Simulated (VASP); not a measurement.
# ZnSe in VASP: a series of runs

Runs on ZnSe. Level: PBE+D3(BJ). Tasks: single point.

Everything below comes from runs of VASP 6.6.1. Logs are shortened: lines on timing, memory, paths and dates and some standing lists are left out, and cuts for length are marked.

### Step 1. The cell of the first run

The cell holds a slab with vacuum, 2 atoms: a = 3.877 Å, b = 3.877 Å, c = 28.000 Å, α = 90.00°, β = 90.00°, γ = 120.00°.

### Step 2. Single point, PBE+D3(BJ)

Contents of INCAR:

```
PREC = Accurate
ENCUT = 400
EDIFF = 1E-6
ISMEAR = 0
SIGMA = 0.02
LREAL = False
LASPH = True
NELM = 120
ALGO = Normal
ISIF = 2
LWAVE = False
LCHARG = False
LDIPOL = True
IDIPOL = 3
DIPOL = 0.5 0.5 0.500
GGA = PE
IVDW = 12
NBANDS = 16
GGA_COMPAT = False
NELMDL = -8
```

Contents of KPOINTS:

```
regular mesh
0
Gamma
  9 9 1
```

Contents of POSCAR:

```
ZnSe
1.0
    3.8770000000      0.0000000000      0.0000000000
   -1.9385000000      3.3575804905      0.0000000000
    0.0000000000      0.0000000000     28.0000000000
Zn Se
1 1
Direct
    0.3333333333      0.6666666667      0.5051071429
    0.6666666667      0.3333333333      0.4948928571
```

Potentials or basis: VASP PAW PBE potentials, release 64 (Zn, Se).

Run with:

```
> cat potpaw_PBE.64/Zn/POTCAR potpaw_PBE.64/Se/POTCAR > POTCAR
> mpirun -np 1 vasp_std > vasp.out
```

OUTCAR:

```text
PREC = Accurate
   ENCUT = 400
   EDIFF = 1E-6
   ISMEAR = 0
   LREAL = False
   LASPH = True
   NELM = 120
   ISIF = 2
   GGA = PE
   IVDW = 12
   NELMDL = -8
 IVDW          = 12

 ion  position               nearest neighbor table
   1  0.333  0.667  0.505-   2 2.26   2 2.26   2 2.26
   2  0.667  0.333  0.495-   1 2.26   1 2.26   1 2.26

  LATTYP: Found a hexagonal cell.
 ALAT       =     3.8770000000
 C/A-ratio  =     7.2220789270

  Lattice vectors:

 A1 = (   3.8770000000,   0.0000000000,   0.0000000000)
 A2 = (  -1.9385000000,   3.3575804905,   0.0000000000)
 A3 = (   0.0000000000,   0.0000000000,  28.0000000000)

Analysis of symmetry for initial positions (statically):
=====================================================================
 Subroutine PRICEL returns:
 Original cell was already a primitive cell.

 Routine SETGRP: Setting up the symmetry group for a
 hexagonal supercell.

 Subroutine GETGRP returns: Found  6 space group operations
 (whereof  6 operations were pure point group operations)
 out of a pool of 24 trial point group operations.

The static configuration has the point symmetry C_3v.

Analysis of symmetry for dynamics (positions and initial velocities):
=====================================================================
 Subroutine PRICEL returns:
 Original cell was already a primitive cell.

 Routine SETGRP: Setting up the symmetry group for a
 hexagonal supercell.

 Subroutine GETGRP returns: Found  6 space group operations
 (whereof  6 operations were pure point group operations)
 out of a pool of 24 trial point group operations.

The dynamic configuration has the point symmetry C_3v.

 Subroutine INISYM returns: Found  6 space group operations
 (whereof  6 operations are pure point group operations),
 and found     1 'primitive' translations

----------------------------------------------------------------------------------------

                                     Primitive cell

  volume of cell :     364.4855

  direct lattice vectors                    reciprocal lattice vectors
     3.877000000  0.000000000  0.000000000     0.257931390  0.148916758  0.000000000
    -1.938500000  3.357580491  0.000000000     0.000000000  0.297833515  0.000000000
     0.000000000  0.000000000 28.000000000     0.000000000  0.000000000  0.035714286

  length of vectors
     3.877000000  3.877000000 28.000000000     0.297833515  0.297833515  0.035714286

  position of ions in fractional coordinates (direct lattice)
     0.333333333  0.666666667  0.505107143
     0.666666667  0.333333333  0.494892857

  ion indices of the primitive-cell ions
   primitive index   ion index
                 1           1
                 2           2

----------------------------------------------------------------------------------------

 KPOINTS: regular mesh

Automatic generation of k-mesh.
 Grid dimensions read from file:
 generate k-points for:    9    9    1

 Generating k-lattice:

  Cartesian coordinates                     Fractional coordinates (reciprocal lattice)
     0.028659043  0.016546306  0.000000000     0.111111111  0.000000000  0.000000000
     0.000000000  0.033092613  0.000000000     0.000000000  0.111111111  0.000000000
     0.000000000  0.000000000  0.035714286     0.000000000  0.000000000  1.000000000

  Length of vectors
     0.033092613  0.033092613  0.035714286

  Shift w.r.t. Gamma in fractional coordinates (k-lattice)
     0.000000000  0.000000000  0.000000000

 Subroutine IBZKPT returns following result:
 ===========================================

 Found     12 irreducible k-points:

 Following reciprocal coordinates:
            Coordinates               Weight
  0.000000  0.000000  0.000000      1.000000
  0.111111  0.000000  0.000000      6.000000
  0.222222 -0.000000  0.000000      6.000000
  0.333333  0.000000  0.000000      6.000000
  0.444444 -0.000000  0.000000      6.000000
  0.111111  0.111111  0.000000      6.000000
  0.222222  0.111111  0.000000     12.000000
  0.333333  0.111111  0.000000     12.000000
  0.444444  0.111111  0.000000      6.000000
  0.222222  0.222222  0.000000      6.000000
  0.333333  0.222222  0.000000     12.000000
  0.333333  0.333333  0.000000      2.000000
   k-points           NKPTS =     12   k-points in BZ     NKDIM =     12   number of bands    NBANDS=     16
   number of dos      NEDOS =    301   number of ions     NIONS =      2
   total plane-waves  NPLWV = 150528
   dimension x,y,z NGX =    28 NGY =   28 NGZ =  192
   dimension x,y,z NGXF=    56 NGYF=   56 NGZF=  384
   ions per type =               1   1
   NGX,Y,Z   is equivalent  to a cutoff of  12.01, 12.01, 11.40 a.u.
   NGXF,Y,Z  is equivalent  to a cutoff of  24.01, 24.01, 22.80 a.u.
 SYSTEM =  unknown system
   PREC   = accura    normal or accurate (medium, high low for compatibility)
   ISTART =      0    job   : 0-new  1-cont  2-samecut
   ICHARG =      2    charge: 1-file 2-atom 10-const
   ISPIN  =      1    spin polarized calculation?
   LNONCOLLINEAR =      F non collinear calculations
   LSORBIT =      F    spin-orbit coupling
   LASPH  =      T    aspherical Exc in radial PAW
   ENCUT  =  400.0 eV  29.40 Ry    5.42 a.u.   6.32  6.32 45.66*2*pi/ulx,y,z
   NELM   =    120;   NELMIN=  2; NELMDL= -8     # of ELM steps
   EDIFF  = 0.1E-05   stopping-criterion for ELM
   LREAL  =      F    real-space projection
   EDIFFG = 0.1E-04   stopping-criterion for IOM
   NSW    =      0    number of steps for IOM
   IBRION =     -1    ionic relax: 0-MD 1-quasi-New 2-CG
   NFREE  =      0    steps in history (QN), initial steepest desc. (CG)
   ISIF   =      2    stress and relaxation
   ISYM   =      2    0-nonsym 1-usesym 2-fastsym
   POTIM  = 0.5000    time-step for ionic-motion
   TEBEG  =    0.0;   TEEND  =   0.0 temperature during run
   PSTRESS=    0.0 pullay stress
   NELECT =      18.0000    total number of electrons
   NUPDOWN=      -1.0000    fix difference up-down
   EMIN   =  10.00;   EMAX   =-10.00  energy-range for DOS
   EFERMI =   0.00;   METHOD = LEGACY
   ISMEAR =     0;   SIGMA  =   0.02  broadening in eV -4-tet -1-fermi 0-gaus
   EFERMI_NEDOS =   21; number of points for ismear=-14 and -15
   IALGO  =     38    algorithm
   IMIX   =      4    mixing-type and parameters
     AMIX     =   0.40;   BMIX     =  1.00
     AMIX_MAG =   1.60;   BMIX_MAG =  1.00
  volume/ion in A,a.u.               =     182.24      1229.83
  Fermi-wavevector in a.u.,A,eV,Ry     =   0.600628  1.135022  4.908356  0.360754
  Thomas-Fermi vector in A             =   1.652558
   LORBIT       =      0    0 simple, 1 ext, 2 COOP (PROOUT), +10 PAW based schemes
   GGA     = PE    functional components
   LHFCALC =     F    Hartree Fock is set to
   AEXX    =    0.0000 exact exchange contribution
   IVDW    =    12    specifies the selected vdW correction
   LEPSILON=     F    determine dielectric tensor
   LRPA    =     F    only Hartree local field effects (RPA)
 non-spin polarized calculation
 Gauss-broadening in eV      SIGMA  =   0.02
  energy-cutoff  :      400.00
  volume of cell :      364.49
 maximum number of plane-waves:      6649
 NGX is ok and might be reduce to    28
   NGX = 13   NGY = 13   NGZ = 91

 dipolmoment           0.000000      0.000000      0.000002 electrons x Angstroem

 number of electron      18.0000016 magnetization

 dipolmoment           0.000000      0.000000     -0.044749 electrons x Angstroem

 Free energy of the ion-electron system (eV)
  ---------------------------------------------------
  ext. energy  EPLUGINS =         0.00000000
  ---------------------------------------------------
  free energy    TOTEN  =        -5.33201846 eV

  energy without entropy =       -5.33201846  energy(sigma->0) =       -5.33201846

 E-fermi :  -4.5479     XC(G=0):  -1.5468

 val. band max:       -4.6793760353   @ k =   0.0000   0.0000   0.0000
 cond. band min:      -2.3002987657   @ k =   0.0000   0.0000   0.0000
 fundamental gap:      2.3790772696
 Fermi energy:        -4.5478882203

 k-point     1 :       0.0000    0.0000    0.0000
  band No.  band energies     occupation
      1     -17.7006      2.00000
      2     -11.5727      2.00000
      3     -11.5727      2.00000
      4     -10.9468      2.00000
      5     -10.9468      2.00000
      6     -10.8590      2.00000
[... 8 lines left out ...]
     15       1.5372      0.00000
     16       2.0482      0.00000

 k-point     2 :       0.1111    0.0000    0.0000
  band No.  band energies     occupation
      1     -17.6210      2.00000
      2     -11.5738      2.00000
      3     -11.5378      2.00000
      4     -10.9712      2.00000
      5     -10.9485      2.00000
      6     -10.8463      2.00000
[... 8 lines left out ...]
     15       1.6832      0.00000
     16       1.8767      0.00000

 k-point     3 :       0.2222   -0.0000    0.0000
  band No.  band energies     occupation
      1     -17.4071      2.00000
      2     -11.5578      2.00000
      3     -11.4452      2.00000
      4     -11.0206      2.00000
      5     -10.9523      2.00000
      6     -10.8235      2.00000
[... 8 lines left out ...]
     15       2.0981      0.00000
     16       2.3512      0.00000

 k-point     4 :       0.3333    0.0000    0.0000
  band No.  band energies     occupation
      1     -17.1387      2.00000
      2     -11.4820      2.00000
      3     -11.3309      2.00000
      4     -11.0636      2.00000
      5     -10.9552      2.00000
      6     -10.8010      2.00000
[... 8 lines left out ...]
     15       2.9132      0.00000
     16       3.0009      0.00000

 k-point     5 :       0.4444   -0.0000    0.0000
  band No.  band energies     occupation
      1     -16.9455      2.00000
      2     -11.3596      2.00000
      3     -11.2509      2.00000
      4     -11.0740      2.00000
      5     -10.9553      2.00000
      6     -10.7802      2.00000
[... 8 lines left out ...]
     15       3.7162      0.00000
     16       4.0236      0.00000

 k-point     6 :       0.1111    0.1111    0.0000
  band No.  band energies     occupation
      1     -17.4739      2.00000
      2     -11.5681      2.00000
      3     -11.4717      2.00000
      4     -11.0061      2.00000
      5     -10.9522      2.00000
      6     -10.8295      2.00000
[... 8 lines left out ...]
     15       1.7265      0.00000
     16       2.0233      0.00000

 k-point     7 :       0.2222    0.1111    0.0000
  band No.  band energies     occupation
      1     -17.2305      2.00000
      2     -11.5249      2.00000
      3     -11.3602      2.00000
      4     -11.0496      2.00000
      5     -10.9576      2.00000
      6     -10.8061      2.00000
[... 8 lines left out ...]
     15       2.4805      0.00000
     16       2.6638      0.00000

 k-point     8 :       0.3333    0.1111    0.0000
  band No.  band energies     occupation
      1     -16.9946      2.00000
      2     -11.4186      2.00000
      3     -11.2525      2.00000
      4     -11.0758      2.00000
      5     -10.9620      2.00000
      6     -10.7719      2.00000
[... 8 lines left out ...]
     15       3.4612      0.00000
     16       3.6124      0.00000

 k-point     9 :       0.4444    0.1111    0.0000
  band No.  band energies     occupation
      1     -16.8946      2.00000
      2     -11.3412      2.00000
      3     -11.2111      2.00000
      4     -11.0736      2.00000
      5     -10.9661      2.00000
      6     -10.7355      2.00000
[... 8 lines left out ...]
     15       4.0675      0.00000
     16       4.1322      0.00000

 k-point    10 :       0.2222    0.2222    0.0000
  band No.  band energies     occupation
      1     -17.0151      2.00000
      2     -11.4470      2.00000
      3     -11.2464      2.00000
      4     -11.0748      2.00000
      5     -10.9679      2.00000
      6     -10.7638      2.00000
[... 8 lines left out ...]
     15       2.8221      0.00000
     16       3.2891      0.00000

 k-point    11 :       0.3333    0.2222    0.0000
  band No.  band energies     occupation
      1     -16.8648      2.00000
      2     -11.3444      2.00000
      3     -11.1830      2.00000
      4     -11.0823      2.00000
      5     -10.9847      2.00000
      6     -10.6684      2.00000
[... 8 lines left out ...]
     15       3.9218      0.00000
     16       4.0980      0.00000

 k-point    12 :       0.3333    0.3333    0.0000
  band No.  band energies     occupation
      1     -16.8127      2.00000
      2     -11.2962      2.00000
      3     -11.1763      2.00000
      4     -11.0821      2.00000
      5     -11.0038      2.00000
      6     -10.5829      2.00000
[... 8 lines left out ...]
     15       4.6511      0.00000
     16       4.9326      0.00000

------------------------ aborting loop because EDIFF is reached ----------------------------------------

 vacuum level on the upper side and lower side of the slab       (xc-potential included)        -0.311         0.298

 Edisp (eV)   -0.30413

 E8    (eV) :    -0.1368

  FORCE on cell =-STRESS in cart. coord.  units (eV):
  Direction    XX          YY          ZZ          XY          YZ          ZX
  --------------------------------------------------------------------------------------
  -------------------------------------------------------------------------------------
  Total       3.88892     3.88892     0.01203    -0.00000     0.00000    -0.00000
  in kB      17.09462    17.09462     0.05289    -0.00000     0.00000    -0.00000
  external pressure =       11.41 kB  Pullay stress =        0.00 kB

 VOLUME and BASIS-vectors are now :
 -----------------------------------------------------------------------------
  energy-cutoff  :      400.00
  volume of cell :      364.49
      direct lattice vectors                 reciprocal lattice vectors
     3.877000000  0.000000000  0.000000000     0.257931390  0.148916758  0.000000000
    -1.938500000  3.357580491  0.000000000     0.000000000  0.297833515  0.000000000
     0.000000000  0.000000000 28.000000000     0.000000000  0.000000000  0.035714286

 POSITION                                       TOTAL-FORCE (eV/Angst)
 -----------------------------------------------------------------------------------
     -0.00000      2.23839     14.14300         0.000000     -0.000000      0.276951
      1.93850      1.11919     13.85700        -0.000000      0.000000     -0.276951
 -----------------------------------------------------------------------------------
    total drift:                               -0.000001      0.000002     -0.000026

  FREE ENERGIE OF THE ION-ELECTRON SYSTEM (eV)
  ---------------------------------------------------
  free  energy   TOTEN  =        -5.6361533490 eV

  energy  without entropy=       -5.6361533490  energy(sigma->0) =       -5.63615335

 vacuum level on the upper side and lower side of the slab         0.538         1.160
```

It took 3.7 min on 1 thread of Intel Xeon 8481C, shared host; peak memory 0.39 GiB.

Results:

```
Free energy                : -5.6362 eV
Largest force              : 0.277 eV/Å
Band gap on the k mesh     : 2.38 eV
Dispersion energy per atom : -0.152 eV
```

Forces on the atoms (eV/Å):
```
Zn   0.000  0.000  0.277
Se   0.000  0.000 -0.277
```

Levels at points of the mesh, in eV from the valence-band top:
```
           k point  band 7  band 8  band 9  band 10  band 11  band 12
(0.00, 0.00, 0.00)   -2.18    0.00    0.00     2.38     4.63     5.37
```

### Step 3. Single point, PBE+D3(BJ)

This run uses another cell than the first one.

Contents of INCAR:

```
SYSTEM = ZnSe
ALGO     = Normal         ! electronic algorithm
DIPOL    = 0.5 0.5 0.500
EDIFF    = 1E-6           ! SCF threshold, eV
ENCUT    = 400            ! plane-wave cutoff, eV
GGA      = PE             ! functional
GGA_COMPAT= .FALSE.      
IDIPOL   = 3            
ISIF     = 2              ! what is computed and relaxed
ISMEAR   = 0              ! smearing method
IVDW     = 12             ! dispersion correction
LASPH    = .TRUE.         ! aspherical terms in the spheres
LCHARG   = .FALSE.        ! write CHGCAR
LDIPOL   = .TRUE.       
LREAL    = .FALSE.        ! projectors in reciprocal space
LWAVE    = .FALSE.        ! write WAVECAR
NBANDS   = 16             ! bands
NELM     = 120            ! most SCF steps
NELMDL   = -8           
PREC     = Accurate       ! precision mode
SIGMA    = 0.02           ! smearing width, eV
```

Contents of KPOINTS:

```
k-points
0
G
  9 9 1
  0 0 0
```

Contents of POSCAR:

```
ZnSe
1.0
    4.0730000000      0.0000000000      0.0000000000
   -2.0365000000      3.5273214696      0.0000000000
    0.0000000000      0.0000000000     28.0000000000
Zn Se
1 1
Direct
    0.3333333333      0.6666666667      0.5025535714
    0.6666666667      0.3333333333      0.4974464286
```

Potentials or basis: VASP PAW PBE potentials, release 64 (Zn, Se).

Run with:

```
> cat potpaw_PBE.64/Zn/POTCAR potpaw_PBE.64/Se/POTCAR > POTCAR
> mpirun -np 1 vasp_std > vasp.out
```

Wall time 1.9 min (1 thread of Intel Xeon 8481C, shared host); peak memory 0.41 GiB.

The run converged. Its results:

| Item | Value |
| --- | --- |
| Free energy | -5.8130 eV |
| Largest force | 0.024 eV/Å |
| Band gap on the k mesh | 1.83 eV (least direct gap 1.85 eV) |
| Dispersion energy per atom | -0.135 eV |

Forces in eV/Å, atoms in the order of the input:
```
Zn   0.000  0.000  0.024
Se   0.000  0.000 -0.024
```

Levels at points of the mesh, in eV from the valence-band top:
```csv
k point,band 7,band 8,band 9,band 10,band 11,band 12
"(0.00, 0.00, 0.00)",-1.43,-0.02,-0.02,1.83,5.18,5.67
```

### Step 4. Single point, PBE+D3(BJ)

This run uses another cell than the first one.

Contents of INCAR:

```
ALGO = Normal ; DIPOL = 0.5 0.5 0.500
EDIFF = 1E-6 ; ENCUT = 400
GGA = PE ; GGA_COMPAT = False
IDIPOL = 3 ; ISIF = 2
ISMEAR = 0 ; IVDW = 12
LASPH = True ; LCHARG = True
LDIPOL = True ; LELF = True
LREAL = False ; LVACPOTAV = True
LVHAR = True ; LWAVE = False
NBANDS = 16 ; NELM = 120
NELMDL = -8 ; PREC = Accurate
SIGMA = 0.02
```

Contents of KPOINTS:

```
k-points
0
Gamma
  9 9 1
```

Contents of POSCAR:

```
ZnSe
1.0
    4.0730000000      0.0000000000      0.0000000000
   -2.0365000000      3.5273214696      0.0000000000
    0.0000000000      0.0000000000     28.0000000000
Zn Se
1 1
Direct
    0.3333333333      0.6666666667      0.5127500000
    0.6666666667      0.3333333333      0.4872500000
```

Run with:

```
> cat potpaw_PBE.64/Zn/POTCAR potpaw_PBE.64/Se/POTCAR > POTCAR
> mpirun -np 1 vasp_std > vasp.out
```

Run time: 2 min. Hardware: 1 thread of Intel Xeon 8481C, shared host; peak memory 0.41 GiB.

The run converged. Its results:

```yaml
Free_energy: -5.6764 eV
Largest_force: 0.801 eV/Å
Band_gap_on_the_k_mesh: 1.83 eV
Dispersion_energy_per_atom: -0.134 eV
```

Forces in eV/Å, atoms in the order of the input:
```
Zn   0.000  0.000 -0.801
Se   0.000  0.000  0.801
```

Levels at points of the mesh, in eV from the valence-band top:
```
           k point  band 5  band 6  band 7  band 8  band 9  band 10  band 11  band 12  band 13  band 14
(0.00, 0.00, 0.00)   -5.96   -5.96   -2.10    0.00    0.00     1.83     3.86     4.82     5.43     5.81
```

### Step 5. Overview

| cell | gap on the mesh (eV) | largest force (eV/Å) |
| --- | --- | --- |
| a = 3.877, b = 3.877, c = 28.000 Å, angles 90.0, 90.0, 120.0°, 2 atoms, atomic positions A | 2.38 | 0.28 |
| a = 4.073, b = 4.073, c = 28.000 Å, angles 90.0, 90.0, 120.0°, 2 atoms, atomic positions B | 1.83 | 0.02 |
| a = 4.073, b = 4.073, c = 28.000 Å, angles 90.0, 90.0, 120.0°, 2 atoms, atomic positions C | 1.83 | 0.80 |

Alike in all rows: task single point; level PBE+D3(BJ); potentials or basis VASP PAW PBE potentials, release 64 (Zn, Se); no spin polarisation; k mesh 9 × 9 × 1; cutoff (eV) 400; smearing gaussian 0.02 eV.

Total energies depend on the potentials used, so only differences within one code and one set of settings carry meaning.
